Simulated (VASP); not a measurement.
Slab: Te2Mo, a slab with vacuum.

```
CELL_PARAMETERS angstrom
3.47233 0.00000 0.00000
-1.73616 3.00712 0.00000
0.00000 0.00000 31.53418
ATOMIC_POSITIONS crystal
Mo 0.33333 0.66667 0.28540
Te 0.66667 0.33333 0.34318
Te 0.66667 0.33333 0.22763
```

This cell differs from its parent crystal: strain -2.5%.

Base run:

```yaml
Program: VASP 6.6.1
Functional: PBE
Potentials_or_basis: VASP PAW PBE potentials, release 64 (Mo_sv, Te)
Cutoff: 520 eV
k_mesh: 12 × 12 × 1
Occupations: fermi-dirac, width 0.02 eV
Spin: no spin polarisation
```

Its results: band gap on the k mesh 1.26 eV, indirect (the least direct gap lies 2.9 meV higher); largest force 0.255 eV/Å.

**Question.** The run is repeated on the same cell with these changes: functional from PBE to r2SCAN; occupations from fermi-dirac, width 0.02 eV to gaussian, width 0.01 eV. What comes out?

**Answer.** Band gap on the k mesh 1.35 eV, direct; largest force 0.030 eV/Å.

Caveats: spin-orbit coupling is left out, which moves the levels of the heavy elements; the PAW data sets were made with another functional, which shifts forces and pressure a little (some runs).

A k mesh can miss the band edges.

Wall times with 3 atoms in the input: PBE single point, 1.7 min; r2SCAN single point, 8 min. They ran on one MPI rank of Intel Xeon 6975P-C (Granite Rapids). Launch command: `mpirun -np 1 vasp_std > vasp.out`. The times give a sense of scale, and aren't a controlled comparison. The hosts were shared, so the times are rough.
